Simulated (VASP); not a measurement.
# Si2C3 (C2/m) in VASP: notebook

The runs below take Si2C3 through single point, relaxation of cell and atoms, with PBE.

Program: VASP 6.6.1. These are calculated values, not measurements. Logs are shortened: lines on timing, memory, paths and dates and some standing lists are left out, and cuts for length are marked.

### 1 The cell of the first run

The structure is monoclinic, space group C2/m (No. 12). The conventional cell has a = 8.507 Å, b = 3.805 Å, c = 6.015 Å, α = 90.00°, β = 135.00°, γ = 90.00°. Si (site symmetry m) has 3 Si at 2.69 Å and 9 C at 2.69 Å within 3.5 Å. C (site symmetry 2/m) has 6 C at 2.69 Å and 6 Si at 2.69 Å within 3.5 Å. C (site symmetry m) has 6 Si at 2.69 Å and 6 C at 2.69 Å within 3.5 Å.

### 2 Single point, PBE

Input file INCAR:

```
SYSTEM = Si2C3
PREC = Accurate
ENCUT = 520
EDIFF = 1E-6
ISMEAR = 0
SIGMA = 0.1
LREAL = .False.
LASPH = .True.
NELM = 80
ALGO = Normal
ISIF = 2
LWAVE = .False.
LCHARG = .True.
GGA = PE
LELF = .True.
LVHAR = .True.
NBANDS = 18
```

Input file KPOINTS:

```
Automatic mesh
0
Gamma
  6 6 6
  0 0 0
```

Input file POSCAR:

```
Si2C3
1.0
    4.2535698200     -1.9022542500      0.0000000000
    4.2535698200      1.9022542500      0.0000000000
   -4.2535698200      0.0000000000      4.2535698200
Si C
2 3
Direct
    0.2000000000      0.2000000000      0.6000000000
    0.8000000000      0.8000000000      0.4000000000
    0.0000000000      0.0000000000      0.0000000000
    0.4000000000      0.4000000000      0.2000000000
    0.6000000000      0.6000000000      0.8000000000
```

Potentials or basis: VASP PAW PBE potentials, release 64 (Si, C).

On the command line:

```bash
> cat potpaw_PBE.64/Si/POTCAR potpaw_PBE.64/C/POTCAR > POTCAR
> mpirun -np 1 vasp_std > vasp.out
```

OUTCAR:

```text
SYSTEM = Si2C3
   PREC = Accurate
   ENCUT = 520
   EDIFF = 1E-6
   ISMEAR = 0
   LREAL = .False.
   LASPH = .True.
   NELM = 80
   ISIF = 2
   GGA = PE

 ion  position               nearest neighbor table
   1  0.200  0.200  0.600-   2 2.69   2 2.69   2 2.69
   2  0.800  0.800  0.400-   1 2.69   1 2.69   1 2.69
   3  0.000  0.000  0.000-
   4  0.400  0.400  0.200-
   5  0.600  0.600  0.800-

  LATTYP: Found a body centered tetragonal cell.
 ALAT       =     6.0154561279
 C/A-ratio  =     0.6324555311

  Lattice vectors:

 A1 = (   0.0000000000,   1.9022542500,   4.2535698200)
 A2 = (   0.0000000000,   1.9022542500,  -4.2535698200)
 A3 = (  -4.2535698200,  -1.9022542500,   0.0000000000)

Analysis of symmetry for initial positions (statically):
=====================================================================
 Subroutine PRICEL returns:
 Original cell was already a primitive cell.

 Routine SETGRP: Setting up the symmetry group for a
 body centered tetragonal supercell.

 Subroutine GETGRP returns: Found  4 space group operations
 (whereof  4 operations were pure point group operations)
 out of a pool of 16 trial point group operations.

The static configuration has the point symmetry C_2h.

Analysis of symmetry for dynamics (positions and initial velocities):
=====================================================================
 Subroutine PRICEL returns:
 Original cell was already a primitive cell.

 Routine SETGRP: Setting up the symmetry group for a
 body centered tetragonal supercell.

 Subroutine GETGRP returns: Found  4 space group operations
 (whereof  4 operations were pure point group operations)
 out of a pool of 16 trial point group operations.

The dynamic configuration has the point symmetry C_2h.

 Subroutine INISYM returns: Found  4 space group operations
 (whereof  4 operations are pure point group operations),
 and found     1 'primitive' translations

----------------------------------------------------------------------------------------

                                     Primitive cell

  volume of cell :      68.8344
[... 79 lines left out ...]
   total plane-waves  NPLWV =  62208
   dimension x,y,z NGX =    36 NGY =   36 NGZ =   48
   dimension x,y,z NGXF=    72 NGYF=   72 NGZF=   96
   ions per type =               2   3
   NGX,Y,Z   is equivalent  to a cutoff of  12.84, 12.84, 13.27 a.u.
   NGXF,Y,Z  is equivalent  to a cutoff of  25.69, 25.69, 26.53 a.u.
 SYSTEM =  Si2C3
   PREC   = accura    normal or accurate (medium, high low for compatibility)
   ISTART =      0    job   : 0-new  1-cont  2-samecut
   ICHARG =      2    charge: 1-file 2-atom 10-const
   ISPIN  =      1    spin polarized calculation?
   LNONCOLLINEAR =      F non collinear calculations
   LSORBIT =      F    spin-orbit coupling
   LASPH  =      T    aspherical Exc in radial PAW
   ENCUT  =  520.0 eV  38.22 Ry    6.18 a.u.   8.66  8.66 11.18*2*pi/ulx,y,z
   NELM   =     80;   NELMIN=  2; NELMDL= -5     # of ELM steps
   EDIFF  = 0.1E-05   stopping-criterion for ELM
   LREAL  =      F    real-space projection
[... 7 lines left out ...]
   TEBEG  =    0.0;   TEEND  =   0.0 temperature during run
   PSTRESS=    0.0 pullay stress
   NELECT =      20.0000    total number of electrons
   NUPDOWN=      -1.0000    fix difference up-down
   EMIN   =  10.00;   EMAX   =-10.00  energy-range for DOS
   EFERMI =   0.00;   METHOD = LEGACY
   ISMEAR =     0;   SIGMA  =   0.10  broadening in eV -4-tet -1-fermi 0-gaus
   EFERMI_NEDOS =   21; number of points for ismear=-14 and -15
   IALGO  =     38    algorithm
   IMIX   =      4    mixing-type and parameters
     AMIX     =   0.40;   BMIX     =  1.00
     AMIX_MAG =   1.60;   BMIX_MAG =  1.00
  volume/ion in A,a.u.               =      13.77        92.90
  Fermi-wavevector in a.u.,A,eV,Ry     =   1.084300  2.049031 15.996468  1.175707
  Thomas-Fermi vector in A             =   2.220387
   LORBIT       =      0    0 simple, 1 ext, 2 COOP (PROOUT), +10 PAW based schemes
   GGA     = PE    functional components
   LHFCALC =     F    Hartree Fock is set to
   AEXX    =    0.0000 exact exchange contribution
   IVDW    =     0    specifies the selected vdW correction
   LEPSILON=     F    determine dielectric tensor
   LRPA    =     F    only Hartree local field effects (RPA)
 non-spin polarized calculation
 Gauss-broadening in eV      SIGMA  =   0.10
  energy-cutoff  :      520.00
  volume of cell :       68.83
 maximum number of plane-waves:      1888
 NGX is ok and might be reduce to    36
   NGX = 17   NGY = 17   NGZ = 23

 number of electron      20.0000000 magnetization

 Free energy of the ion-electron system (eV)
  ---------------------------------------------------
  ext. energy  EPLUGINS =         0.00000000
  ---------------------------------------------------
  free energy    TOTEN  =       -22.98508688 eV

  energy without entropy =      -22.96603990  energy(sigma->0) =      -22.97556339

 E-fermi :   5.2206     XC(G=0): -10.5115

 val. band max:        5.2137379632   @ k =   0.5000   0.5000   0.0000
 cond. band min:       5.2350668777   @ k =  -0.3333  -0.3333   0.3333
 fundamental gap:      0.0213289146
 Fermi energy:         5.2205730071

 k-point     1 :       0.0000    0.0000    0.0000
  band No.  band energies     occupation
      1      -8.2148      2.00000
      2      -2.7630      2.00000
      3      -2.7417      2.00000
      4      -0.9522      2.00000
      5       0.2240      2.00000
      6       2.8936      2.00000
[... 481 lines left out ...]
      5       0.7456      2.00000
      6       2.6945      2.00000
[... 10 lines left out ...]
     17       9.0652      0.00000
     18      11.6637      0.00000

 [... further k-points ...]
[... 5 lines left out ...]
  --------------------------------------------------------------------------------------
  -------------------------------------------------------------------------------------
  Total       -8.8718064     -9.7471222    -11.2607292      0.0000000      0.0000000     -0.0578658
  in kB     -206.4985220   -226.8722102   -262.1026474      0.0000000      0.0000000     -1.3468743
  external PRESSURE =    -231.8244598 kB  Pullay stress =       0.0000000 kB

 VOLUME and BASIS-vectors are now :
 -----------------------------------------------------------------------------
  energy-cutoff  :      520.00
  volume of cell :       68.83
      direct lattice vectors                 reciprocal lattice vectors
     4.253569820 -1.902254250  0.000000000     0.117548323 -0.262846042  0.117548323
     4.253569820  1.902254250  0.000000000     0.117548323  0.262846042  0.117548323
    -4.253569820  0.000000000  4.253569820     0.000000000  0.000000000  0.235096646

 POSITION                                       TOTAL-FORCE (eV/Angst)
 -----------------------------------------------------------------------------------
     -0.85071      0.00000      2.55214        -0.292822      0.000000      0.570482
      5.10428      0.00000      1.70143         0.292822      0.000000     -0.570482
      0.00000      0.00000      0.00000        -0.000000      0.000000      0.000000
      2.55214      0.00000      0.85071         0.159730      0.000000      0.268688
      1.70143      0.00000      3.40286        -0.159730      0.000000     -0.268688
 -----------------------------------------------------------------------------------
    total drift:                               -0.000000     -0.000000     -0.000000

  FREE ENERGIE OF THE ION-ELECTRON SYSTEM (eV)
  ---------------------------------------------------
  free  energy   TOTEN  =       -22.9850868849 eV

  energy  without entropy=      -22.9660399046  energy(sigma->0) =      -22.97556339
```

OSZICAR:

```text
N       E                     dE             d eps       ncg     rms          rms(c)
DAV:   1     0.332038324759E+02    0.33204E+02   -0.86128E+03  2448   0.970E+02
DAV:   2    -0.202230031663E+02   -0.53427E+02   -0.51153E+02  3268   0.141E+02
DAV:   3    -0.232007889509E+02   -0.29778E+01   -0.28921E+01  3208   0.287E+01
DAV:   4    -0.232454553161E+02   -0.44666E-01   -0.44443E-01  3106   0.382E+00
DAV:   5    -0.232460572249E+02   -0.60191E-03   -0.60158E-03  3060   0.432E-01    0.321E+00
DAV:   6    -0.230108168548E+02    0.23524E+00   -0.72800E-01  3140   0.369E+00    0.176E+00
DAV:   7    -0.229930377127E+02    0.17779E-01   -0.81218E-02  2714   0.151E+00    0.851E-01
DAV:   8    -0.229853301920E+02    0.77075E-02   -0.26270E-02  2838   0.844E-01    0.162E-01
DAV:   9    -0.229850598873E+02    0.27030E-03   -0.19151E-03  3240   0.223E-01    0.972E-02
DAV:  10    -0.229850730578E+02   -0.13170E-04   -0.48002E-04  3266   0.103E-01    0.750E-02
DAV:  11    -0.229850873665E+02   -0.14309E-04   -0.88542E-05  3146   0.526E-02    0.146E-02
DAV:  12    -0.229850868849E+02    0.48157E-06   -0.97987E-06  2952   0.181E-02
   1 F= -.22985087E+02 E0= -.22975563E+02  d E =-.190470E-01
```

stdout:

```text
POSCAR found type information on POSCAR SiC
 POSCAR found :  2 types and       5 ions
 scaLAPACK will be used
 LDA part: xc-table for (Slater+PW92), standard interpolation
 POSCAR, INCAR and KPOINTS ok, starting setup
 FFT: planning ... GRIDC
 FFT: planning ... GRID_SOFT
 FFT: planning ... GRID
 WAVECAR not read
 entering main loop
```

Run time: 38 s. Hardware: 1 thread of Intel Xeon 6975P-C (Granite Rapids), shared host; peak memory 0.26 GiB.

Results:

* Free energy: -22.9851 eV
* Pressure: -23.2 GPa
* Largest force: 0.641 eV/Å
* Band gap on the k mesh: zero (bands 10 and 11 overlap by 1.80 eV)

Forces on the atoms (eV/Å):
```
Si  -0.293  0.000  0.570
Si   0.293  0.000 -0.570
C    0.000  0.000  0.000
C    0.160  0.000  0.269
C   -0.160  0.000 -0.269
```

Stress tensor (GPa, compression positive):
```
-20.65   0.00  -0.13
  0.00 -22.69   0.00
 -0.13   0.00 -26.21
```

Caveat: the stress differs along the axes, from -26 to -21 GPa.

### 3 Relaxation of cell and atoms, PBE

Input file INCAR:

```
  PREC = Accurate
  ENCUT = 600
  EDIFF = 1E-7
  ISMEAR = 0
  SIGMA = 0.1
  LREAL = False
  LASPH = True
  NELM = 80
  ALGO = Normal
  ISIF = 3
  LWAVE = False
  LCHARG = False
  GGA = PE
  IBRION = 2
  NSW = 90
  EDIFFG = -0.04
```

Input file KPOINTS:

```
Automatic mesh
0
Gamma
  6 6 6
```

POSCAR is that of step 2.

Potentials or basis: VASP PAW PBE potentials, release 64 (Si, C).

On the command line:

```bash
> cat potpaw_PBE.64/Si/POTCAR potpaw_PBE.64/C/POTCAR > POTCAR
> mpirun -np 1 vasp_std > vasp.out
```

It took 32 min on 1 thread of Intel Xeon 6975P-C (Granite Rapids), shared host; peak memory 0.34 GiB.

Results (log left out):

```yaml
Free_energy: -33.1288 eV
Relaxed_volume: 10.11 Å³/atom
Relaxed_cell: a = 6.096 Å, b = 6.096 Å, c = 6.726 Å, α = 151.22°, β = 151.22°, γ = 28.18°
Space_group_after_relaxing_to_0.1_Å: C2/m (No. 12)
Pressure_after_relaxing: -0.2 GPa
Largest_force_after_relaxing: 0.020 eV/Å
Band_gap_on_the_k_mesh: zero (bands 10 and 11 overlap by 1.35 eV)
```

Forces in eV/Å, atoms in the order of the input:
```
Si   0.006  0.000 -0.017
Si  -0.006  0.000  0.017
C    0.000  0.000  0.000
C   -0.008  0.000  0.018
C    0.008  0.000 -0.018
```

Stress tensor (GPa, compression positive):
```
-0.32  0.00  0.20
 0.00 -0.52  0.00
 0.20  0.00  0.14
```

Final structure:
```
Si C
1.0
     5.91182   -1.48378    0.08826
     5.91182    1.48378    0.08826
    -6.12006    0.00000    2.78967
Si C
2 3
Direct
  0.42026 0.42026 0.06875
  0.57974 0.57974 0.93125
  0.00000 0.00000 0.00000
  0.69885 0.69885 0.69176
  0.30115 0.30115 0.30824
```

Levels at points of the mesh, in eV from the Fermi level:
```csv
k point,band 7,band 8,band 9,band 10,band 11,band 12,band 13,band 14
"(0.00, 0.00, 0.00)",-2.44,-1.43,-1.35,-1.18,0.55,3.72,4.76,5.70
"(0.50, 0.00, 0.00)",-4.19,-4.11,-3.35,-0.83,2.03,2.56,3.89,4.22
"(0.00, 0.50, 0.50)",-4.40,-4.00,-2.21,-1.63,-0.42,1.97,5.10,5.61
"(0.50, 0.50, 0.00)",-3.95,-2.89,-2.25,-1.70,0.44,1.99,5.40,6.92
"(0.00, 0.00, 0.50)",-4.29,-2.73,-1.29,0.93,0.93,2.71,4.17,4.68
"(0.50, 0.50, 0.50)",-3.08,-1.47,-1.42,0.72,1.99,4.24,4.41,5.04
```

Caveat: the volume moved by over 15 % at a fixed basis, so the end points are rough.

The gap in the log of VASP goes by the Fermi energy; the results here count the filled bands.